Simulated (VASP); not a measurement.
# Si3Ge3N8 (Pm) in VASP: single point with PBE

Aim: the single point of Si3Ge3N8 with PBE.

Program: VASP 6.6.1. These are calculated values, not measurements. Logs are shortened: lines on timing, memory, paths and dates and some standing lists are left out, and cuts for length are marked.

### 1 The cell of the first run

Symmetry: Pm, No. 6, monoclinic system. The conventional cell has a = 7.876 Å, b = 3.019 Å, c = 7.905 Å, α = 90.00°, β = 119.86°, γ = 90.00°. Within 2.3 Å of Si (site symmetry m) lie 4 N at 1.74 to 1.79 Å. Within 2.3 Å of Si (site symmetry m) lie 4 N at 1.76 to 1.79 Å. Si (site symmetry m) has 4 N at 1.76 to 1.78 Å within 2.3 Å. Ge (site symmetry m) has 4 N at 1.83 to 1.84 Å within 2.4 Å. Within 2.4 Å of Ge (site symmetry m) lie 4 N at 1.81 to 1.84 Å. Ge (site symmetry m) has 4 N at 1.82 to 1.87 Å within 2.4 Å. N (site symmetry m) has 2 Si at 1.75 to 1.76 Å and 1 Ge at 1.84 Å within 2.3 Å. N (site symmetry m) has 1 Si at 1.76 Å and 2 Ge at 1.84 Å within 2.3 Å.

### 2 Single point, PBE

Contents of INCAR:

```
  PREC = Accurate
  ENCUT = 520
  EDIFF = 1E-7
  ISMEAR = -1
  SIGMA = 0.02
  LREAL = F
  LASPH = T
  NELM = 60
  ALGO = Normal
  ISIF = 2
  LWAVE = F
  LCHARG = T
  GGA = PE
  LELF = T
  LVHAR = T
  NBANDS = 60
```

Contents of KPOINTS:

```
Automatic mesh
0
Gamma
  4 8 4
```

Contents of POSCAR:

```
Si3Ge3N8
1.0
    7.9050407858      0.0000000000     -0.0180665478
    0.0000000000      3.0190402514      0.0000000000
   -3.9681664822      0.0000000000      6.8400341370
Si Ge N
3 3 8
Direct
    0.5945142672      0.5000000000      0.8302595541
    0.8277590612      0.0000000000      0.2302723870
    0.2293632997      0.5000000000      0.4068691787
    0.7645896915      0.0000000000      0.5954578790
    0.1756265356      0.5000000000      0.7615389936
    0.4040801770      0.0000000000      0.1759562829
    0.3423604872      0.5000000000      0.6631602639
    0.6732324739      0.0000000000      0.3299196597
    0.6997832944      0.5000000000      0.6824522414
    0.6687184285      0.0000000000      0.9713244856
    0.0286299077      0.0000000000      0.6894918861
    0.9696102245      0.5000000000      0.2968249750
    0.2952616430      0.0000000000      0.3380073840
    0.3264705086      0.5000000000      0.0284648289
```

Potentials or basis: VASP PAW PBE potentials, release 64 (Si, Ge_d, N).

Launch:

```console
cat potpaw_PBE.64/Si/POTCAR potpaw_PBE.64/Ge_d/POTCAR potpaw_PBE.64/N/POTCAR > POTCAR
mpirun -np 1 vasp_std > vasp.out
```

OUTCAR:

```text
PREC = Accurate
   ENCUT = 520
   EDIFF = 1E-7
   ISMEAR = -1
   LREAL = F
   LASPH = T
   NELM = 60
   ISIF = 2
   GGA = PE

 ion  position               nearest neighbor table
   1  0.595  0.500  0.830-   9 1.74   7 1.75  10 1.79  10 1.79   3 3.13   2 3.13   2 3.13
   2  0.828  0.000  0.230-   8 1.76  10 1.78  12 1.79  12 1.79   1 3.13   1 3.13   3 3.14   3 3.14

   3  0.229  0.500  0.407-   7 1.76  13 1.77  13 1.77  12 1.78   1 3.13   2 3.14   2 3.14
   4  0.765  0.000  0.595-  11 1.83   9 1.84   9 1.84   8 1.84
   5  0.176  0.500  0.762-  11 1.81  11 1.81  14 1.83   7 1.84
   6  0.404  0.000  0.176-  14 1.82  14 1.82   8 1.84  13 1.87
   7  0.342  0.500  0.663-   1 1.75   3 1.76   5 1.84
   8  0.673  0.000  0.330-   2 1.76   6 1.84   4 1.84
   9  0.700  0.500  0.682-   1 1.74   4 1.84   4 1.84
  10  0.669  0.000  0.971-   2 1.78   1 1.79   1 1.79
  11  0.029  0.000  0.689-   5 1.81   5 1.81   4 1.83
  12  0.970  0.500  0.297-   3 1.78   2 1.79   2 1.79
  13  0.295  0.000  0.338-   3 1.77   3 1.77   6 1.87
  14  0.326  0.500  0.028-   6 1.82   6 1.82   5 1.83

  LATTYP: Found a simple monoclinic cell.
 ALAT       =     7.8764345405
 B/A-ratio  =     0.3833003672
 C/A-ratio  =     1.0036344986
 COS(beta)  =    -0.4978487158

  Lattice vectors:

 A1 = (   3.9368743036,   0.0000000000,   6.8219675892)
 A2 = (   0.0000000000,   3.0190402514,   0.0000000000)
 A3 = (  -7.9050407858,   0.0000000000,   0.0180665478)

Analysis of symmetry for initial positions (statically):
=====================================================================
 Subroutine PRICEL returns:
 Original cell was already a primitive cell.

 Routine SETGRP: Setting up the symmetry group for a
 simple monoclinic supercell.

 Subroutine GETGRP returns: Found  2 space group operations
 (whereof  2 operations were pure point group operations)
 out of a pool of  4 trial point group operations.

The static configuration has the point symmetry C_1h.

Analysis of symmetry for dynamics (positions and initial velocities):
=====================================================================
 Subroutine PRICEL returns:
 Original cell was already a primitive cell.

 Routine SETGRP: Setting up the symmetry group for a
 simple monoclinic supercell.

 Subroutine GETGRP returns: Found  2 space group operations
 (whereof  2 operations were pure point group operations)
 out of a pool of  4 trial point group operations.

The dynamic configuration has the point symmetry C_1h.

 Subroutine INISYM returns: Found  2 space group operations
 (whereof  2 operations are pure point group operations),
 and found     1 'primitive' translations

----------------------------------------------------------------------------------------

                                     Primitive cell

  volume of cell :     163.0253

  direct lattice vectors                    reciprocal lattice vectors
     7.905040786  0.000000000 -0.018066548     0.126669509  0.000000000  0.073485847
     0.000000000  3.019040251  0.000000000     0.000000000  0.331231092  0.000000000
    -3.968166482  0.000000000  6.840034137     0.000334572  0.000000000  0.146392199

  length of vectors
     7.905061431  3.019040251  7.907743814     0.146442256  0.331231092  0.146392581

  position of ions in fractional coordinates (direct lattice)
     0.594514267  0.500000000  0.830259554
     0.827759061  0.000000000  0.230272387
     0.229363300  0.500000000  0.406869179
     0.764589691  0.000000000  0.595457879
     0.175626536  0.500000000  0.761538994
     0.404080177  0.000000000  0.175956283
     0.342360487  0.500000000  0.663160264
     0.673232474  0.000000000  0.329919660
     0.699783294  0.500000000  0.682452241
     0.668718429  0.000000000  0.971324486
     0.028629908  0.000000000  0.689491886
     0.969610225  0.500000000  0.296824975
     0.295261643  0.000000000  0.338007384
     0.326470509  0.500000000  0.028464829

  ion indices of the primitive-cell ions
   primitive index   ion index
                 1           1
                 2           2
                 3           3
                 4           4
                 5           5
                 6           6
                 7           7
                 8           8
                 9           9
                10          10
                11          11
                12          12
                13          13
                14          14

----------------------------------------------------------------------------------------

 KPOINTS: Automatic mesh

Automatic generation of k-mesh.
 Grid dimensions read from file:
 generate k-points for:    4    8    4

 Generating k-lattice:

  Cartesian coordinates                     Fractional coordinates (reciprocal lattice)
     0.031667377  0.000000000  0.018371462     0.250000000  0.000000000  0.000000000
     0.000000000  0.041403887  0.000000000     0.000000000  0.125000000  0.000000000
     0.000083643  0.000000000  0.036598050    -0.000000000  0.000000000  0.250000000

  Length of vectors
     0.036610564  0.041403887  0.036598145

  Shift w.r.t. Gamma in fractional coordinates (k-lattice)
     0.000000000  0.000000000  0.000000000

 Subroutine IBZKPT returns following result:
 ===========================================

 Found     50 irreducible k-points:

 Following reciprocal coordinates:
            Coordinates               Weight
  0.000000  0.000000  0.000000      1.000000
  0.250000  0.000000  0.000000      2.000000
  0.500000  0.000000  0.000000      1.000000
  0.000000  0.125000  0.000000      2.000000
  0.250000  0.125000  0.000000      4.000000
  0.500000  0.125000  0.000000      2.000000
[... 16 lines left out ...]
 -0.250000  0.125000  0.250000      4.000000
  0.000000  0.250000  0.250000      4.000000
 [... further k-points ...]
   k-points           NKPTS =     50   k-points in BZ     NKDIM =     50   number of bands    NBANDS=     60
   number of dos      NEDOS =    301   number of ions     NIONS =     14
   total plane-waves  NPLWV =  86400
   dimension x,y,z NGX =    60 NGY =   24 NGZ =   60
   dimension x,y,z NGXF=   120 NGYF=   48 NGZF=  120
   ions per type =               3   3   8
   NGX,Y,Z   is equivalent  to a cutoff of  12.62, 13.22, 12.61 a.u.
   NGXF,Y,Z  is equivalent  to a cutoff of  25.24, 26.43, 25.23 a.u.
 SYSTEM =  unknown system
   PREC   = accura    normal or accurate (medium, high low for compatibility)
   ISTART =      0    job   : 0-new  1-cont  2-samecut
   ICHARG =      2    charge: 1-file 2-atom 10-const
   ISPIN  =      1    spin polarized calculation?
   LNONCOLLINEAR =      F non collinear calculations
   LSORBIT =      F    spin-orbit coupling
   LASPH  =      T    aspherical Exc in radial PAW
   ENCUT  =  520.0 eV  38.22 Ry    6.18 a.u.  14.70  5.61 14.70*2*pi/ulx,y,z
   NELM   =     60;   NELMIN=  2; NELMDL= -5     # of ELM steps
   EDIFF  = 0.1E-06   stopping-criterion for ELM
   LREAL  =      F    real-space projection
   EDIFFG = 0.1E-05   stopping-criterion for IOM
   NSW    =      0    number of steps for IOM
   IBRION =     -1    ionic relax: 0-MD 1-quasi-New 2-CG
   NFREE  =      0    steps in history (QN), initial steepest desc. (CG)
   ISIF   =      2    stress and relaxation
   ISYM   =      2    0-nonsym 1-usesym 2-fastsym
   POTIM  = 0.5000    time-step for ionic-motion
   TEBEG  =    0.0;   TEEND  =   0.0 temperature during run
   PSTRESS=    0.0 pullay stress
   NELECT =      94.0000    total number of electrons
   NUPDOWN=      -1.0000    fix difference up-down
   EMIN   =  10.00;   EMAX   =-10.00  energy-range for DOS
   EFERMI =   0.00;   METHOD = LEGACY
   ISMEAR =    -1;   SIGMA  =   0.02  broadening in eV -4-tet -1-fermi 0-gaus
   EFERMI_NEDOS =   21; number of points for ismear=-14 and -15
   IALGO  =     38    algorithm
   IMIX   =      4    mixing-type and parameters
     AMIX     =   0.40;   BMIX     =  1.00
     AMIX_MAG =   1.60;   BMIX_MAG =  1.00
  volume/ion in A,a.u.               =      11.64        78.58
  Fermi-wavevector in a.u.,A,eV,Ry     =   1.362592  2.574925 25.261342  1.856656
  Thomas-Fermi vector in A             =   2.489068
   LORBIT       =      0    0 simple, 1 ext, 2 COOP (PROOUT), +10 PAW based schemes
   GGA     = PE    functional components
   LHFCALC =     F    Hartree Fock is set to
   AEXX    =    0.0000 exact exchange contribution
   IVDW    =     0    specifies the selected vdW correction
   LEPSILON=     F    determine dielectric tensor
   LRPA    =     F    only Hartree local field effects (RPA)
 non-spin polarized calculation
  energy-cutoff  :      520.00
  volume of cell :      163.03
 maximum number of plane-waves:      4421
 NGX is ok and might be reduce to    60
   NGX = 29   NGY = 11   NGZ = 29

 number of electron      93.9999981 magnetization

 Free energy of the ion-electron system (eV)
  ---------------------------------------------------
  ext. energy  EPLUGINS =         0.00000000
  ---------------------------------------------------
  free energy    TOTEN  =      -103.98118341 eV

  energy without entropy =     -103.98118341  energy(sigma->0) =     -103.98118341

 E-fermi :   6.0316     XC(G=0): -10.7323

 val. band max:        5.6095890892   @ k =   0.0000   0.1250   0.0000
 cond. band min:       8.7041801845   @ k =   0.0000   0.0000   0.0000
 fundamental gap:      3.0945910953
 Fermi energy:         6.0315631799

 k-point     1 :       0.0000    0.0000    0.0000
  band No.  band energies     occupation
      1     -18.8629      2.00000
      2     -18.8119      2.00000
      3     -18.7778      2.00000
      4     -18.7295      2.00000
      5     -18.7127      2.00000
      6     -18.6965      2.00000
[... 1477 lines left out ...]
     58      13.1297      0.00000
     59      13.2488      0.00000

 [... further k-points ...]

 [bands above 59 left out]

------------------------ aborting loop because EDIFF is reached ----------------------------------------

  FORCE on cell =-STRESS in cart. coord.  units (eV):
  Direction    XX          YY          ZZ          XY          YZ          ZX
  --------------------------------------------------------------------------------------
  -------------------------------------------------------------------------------------
  Total       -0.3920592     -0.4973255     -0.3930962      0.0000000      0.0000000     -0.0088050
  in kB       -3.8530724     -4.8876067     -3.8632635      0.0000000      0.0000000     -0.0865339
  external PRESSURE =      -4.2013142 kB  Pullay stress =       0.0000000 kB

 VOLUME and BASIS-vectors are now :
 -----------------------------------------------------------------------------
  energy-cutoff  :      520.00
  volume of cell :      163.03
      direct lattice vectors                 reciprocal lattice vectors
     7.905040786  0.000000000 -0.018066548     0.126669509  0.000000000  0.073485847
     0.000000000  3.019040251  0.000000000     0.000000000  0.331231092  0.000000000
    -3.968166482  0.000000000  6.840034137     0.000334572  0.000000000  0.146392199

 POSITION                                       TOTAL-FORCE (eV/Angst)
 -----------------------------------------------------------------------------------
      1.40505      1.50952      5.66826         0.001307      0.000000     -0.006418
      5.62971      0.00000      1.56012        -0.004510      0.000000      0.002621
      0.19860      1.50952      2.77886        -0.000633      0.000000      0.002032
      3.68124      0.00000      4.05914         0.012936      0.000000      0.006472
     -1.63358      1.50952      5.20578        -0.010731      0.000000      0.004294
      2.49605      0.00000      1.19625         0.006696      0.000000     -0.021556
      0.07484      1.50952      4.52985        -0.025627      0.000000      0.012994
      4.01275      0.00000      2.24450        -0.028320      0.000000      0.011892
      2.82373      1.50952      4.65535         0.027968      0.000000     -0.020173
      1.43187      0.00000      6.63181         0.002195      0.000000     -0.003219
     -2.50970      0.00000      4.71563         0.008419      0.000000      0.012962
      6.48696      1.50952      2.01278         0.001978      0.000000     -0.002164
      0.99279      0.00000      2.30665         0.011202      0.000000     -0.011561
      2.46781      1.50952      0.18880        -0.002880      0.000000      0.011823
 -----------------------------------------------------------------------------------
    total drift:                               -0.000005     -0.000000     -0.000325

  FREE ENERGIE OF THE ION-ELECTRON SYSTEM (eV)
  ---------------------------------------------------
  free  energy   TOTEN  =      -103.9811834073 eV

  energy  without entropy=     -103.9811834073  energy(sigma->0) =     -103.98118341
```

Run time: 7.7 min. Hardware: 1 thread of Intel Xeon Platinum 8375C at 2.90GHz (Ice Lake), shared host; peak memory 0.51 GiB.

What came out:

| Item | Value |
| --- | --- |
| Free energy | -103.9812 eV |
| Pressure | -0.4 GPa |
| Largest force | 0.034 eV/Å |
| Band gap on the k mesh | 3.09 eV (least direct gap 3.14 eV) |

Forces in eV/Å, atoms in the order of the input:
```
Si   0.001  0.000 -0.006
Si  -0.005  0.000  0.003
Si  -0.001  0.000  0.002
Ge   0.013  0.000  0.006
Ge  -0.011  0.000  0.004
Ge   0.007  0.000 -0.022
N   -0.026  0.000  0.013
N   -0.028  0.000  0.012
N    0.028  0.000 -0.020
N    0.002  0.000 -0.003
N    0.008  0.000  0.013
N    0.002  0.000 -0.002
N    0.011  0.000 -0.012
N   -0.003  0.000  0.012
```
